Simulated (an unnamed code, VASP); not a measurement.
## C in VASP and in the unnamed code

File INCAR:

```
PREC = Accurate
ENCUT = 520
EDIFF = 1E-6
ISMEAR = 0
SIGMA = 0.1
LREAL = Auto
LASPH = T
NELM = 120
ALGO = Normal
ISIF = 2
LWAVE = F
LCHARG = F
LDIPOL = T
IDIPOL = 3
DIPOL = 0.5 0.5 0.484
GGA = PE
IVDW = 12
NBANDS = 86
GGA_COMPAT = F
NELMDL = -8
```

KPOINTS

```
regular mesh
0
Gamma
  6 6 1
```

Contents of POSCAR:

```
C
1.0
    4.9121918800      0.0000000000      0.0000000000
   -2.4560959400      4.2541236400      0.0000000000
    0.0000000000      0.0000000000     31.5649155810
C
32
Direct
    0.2916897300      0.0833794600      0.3168074369
    0.2916897300      0.5833794600      0.3168074369
    0.7916897300      0.0833794600      0.3168074369
    0.7916897300      0.5833794600      0.3168074369
    0.4583102700      0.4166205400      0.3168074369
    0.4583102700      0.9166205400      0.3168074369
    0.9583102700      0.4166205400      0.3168074369
    0.9583102700      0.9166205400      0.3168074369
    0.0416897300      0.0833794600      0.4318607362
    0.0416897300      0.5833794600      0.4318607362
    0.5416897300      0.0833794600      0.4318607362
    0.5416897300      0.5833794600      0.4318607362
    0.2083102700      0.4166205400      0.4318607362
    0.2083102700      0.9166205400      0.4318607362
    0.7083102700      0.4166205400      0.4318607362
    0.7083102700      0.9166205400      0.4318607362
    0.2917117514      0.0834235028      0.5393698787
    0.2916949190      0.5834000762      0.5393935138
    0.7916949638      0.0833899275      0.5393956953
    0.7917051572      0.5834000762      0.5393935138
    0.4582882486      0.4165764972      0.5393698787
    0.4583050810      0.9165999238      0.5393935138
    0.9583050362      0.4166100725      0.5393956953
    0.9582948428      0.9165999238      0.5393935138
    0.0422825724      0.0828677902      0.6471075538
    0.0424671003      0.5849342006      0.6470580024
    0.5405852178      0.0828677902      0.6471075538
    0.5417563683      0.5835127366      0.6472201834
    0.2094147822      0.4171322098      0.6471075538
    0.2082436317      0.9164872634      0.6472201834
    0.7077174276      0.4171322098      0.6471075538
    0.7075328997      0.9150657994      0.6470580024
```

Input for the unnamed code:

```yaml
crystal:
  lattice:
    - [4.91219188, 0.0, 0.0]
    - [-2.45609594, 4.25412364, 0.0]
    - [0.0, 0.0, 31.564915581]
  atoms:
    - { symbol: C, position: [0.29168973, 0.08337946, 0.3168074369] }
    - { symbol: C, position: [0.29168973, 0.58337946, 0.3168074369] }
    - { symbol: C, position: [0.79168973, 0.08337946, 0.3168074369] }
    - { symbol: C, position: [0.79168973, 0.58337946, 0.3168074369] }
    - { symbol: C, position: [0.45831027, 0.41662054, 0.3168074369] }
    - { symbol: C, position: [0.45831027, 0.91662054, 0.3168074369] }
    - { symbol: C, position: [0.95831027, 0.41662054, 0.3168074369] }
    - { symbol: C, position: [0.95831027, 0.91662054, 0.3168074369] }
    - { symbol: C, position: [0.04168973, 0.08337946, 0.4318607362] }
    - { symbol: C, position: [0.04168973, 0.58337946, 0.4318607362] }
    - { symbol: C, position: [0.54168973, 0.08337946, 0.4318607362] }
    - { symbol: C, position: [0.54168973, 0.58337946, 0.4318607362] }
    - { symbol: C, position: [0.20831027, 0.41662054, 0.4318607362] }
    - { symbol: C, position: [0.20831027, 0.91662054, 0.4318607362] }
    - { symbol: C, position: [0.70831027, 0.41662054, 0.4318607362] }
    - { symbol: C, position: [0.70831027, 0.91662054, 0.4318607362] }
    - { symbol: C, position: [0.2917117514, 0.0834235028, 0.5393698787] }
    - { symbol: C, position: [0.291694919, 0.5834000762, 0.5393935138] }
    - { symbol: C, position: [0.7916949638, 0.0833899275, 0.5393956953] }
    - { symbol: C, position: [0.7917051572, 0.5834000762, 0.5393935138] }
    - { symbol: C, position: [0.4582882486, 0.4165764972, 0.5393698787] }
    - { symbol: C, position: [0.458305081, 0.9165999238, 0.5393935138] }
    - { symbol: C, position: [0.9583050362, 0.4166100725, 0.5393956953] }
    - { symbol: C, position: [0.9582948428, 0.9165999238, 0.5393935138] }
    - { symbol: C, position: [0.0422825724, 0.0828677902, 0.6471075538] }
    - { symbol: C, position: [0.0424671003, 0.5849342006, 0.6470580024] }
    - { symbol: C, position: [0.5405852178, 0.0828677902, 0.6471075538] }
    - { symbol: C, position: [0.5417563683, 0.5835127366, 0.6472201834] }
    - { symbol: C, position: [0.2094147822, 0.4171322098, 0.6471075538] }
    - { symbol: C, position: [0.2082436317, 0.9164872634, 0.6472201834] }
    - { symbol: C, position: [0.7077174276, 0.4171322098, 0.6471075538] }
    - { symbol: C, position: [0.7075328997, 0.9150657994, 0.6470580024] }
basis:
  ecutwfc: 600.0
  fft_grid_basis: typed
kpoints:
  mp_grid: { grid: [6, 6, 1] }
hamiltonian:
  xc: pbe
  dispersion: d3bj
  pseudopotentials: { kind: paw }
scf:
  occupations: { method: gaussian, width: 0.1 }
output:
  forces: true
  eigenvalues: true
  write_density: true
  volumetric_format: npy
efield:
  axis: 3
  dipole_correction: true
  ramp_width: 0.04
```

Alike in both runs: task single point; functional PBE; dispersion D3(BJ); k mesh 6 × 6 × 1; occupations gaussian, width 0.1 eV; no spin polarisation.

|  | VASP | unnamed code |
| --- | --- | --- |
| version | VASP 6.6.1 | unnamed code |
| potentials or method | VASP PAW PBE potentials, release 64 (C) | scalar-relativistic, plane waves, PAW |
| plane-wave cutoff (eV) | 520 | 600 |
| valence electrons in the cell | 128 | 128 |

|  | VASP | unnamed code | unnamed code less VASP |
| --- | --- | --- | --- |
| rms of the force components (eV/Å) | 0.116 | 0.116 | -0.0002 |

Atom by atom the forces differ by 0.002 eV/Å (rms over components).

Run times:

|  | VASP | unnamed code |
| --- | --- | --- |
| wall time | not given | 41 s |
| run on | 1 core | 4 threads |
| processor | AMD EPYC 9755 | Arm Neoverse V1 |
| launch command | `mpirun -np 1 vasp_std > vasp.out` | `dft run input.yaml --threads 4 --pin off --max-ram 8847MiB --backend cpu --events-out ev --progress --plain --runs-dir out` |

Each time is that of a single run on a shared host, so it is rough. A time includes anything else that the run computed. The unnamed code was a development build. These times show the scale of the cost.
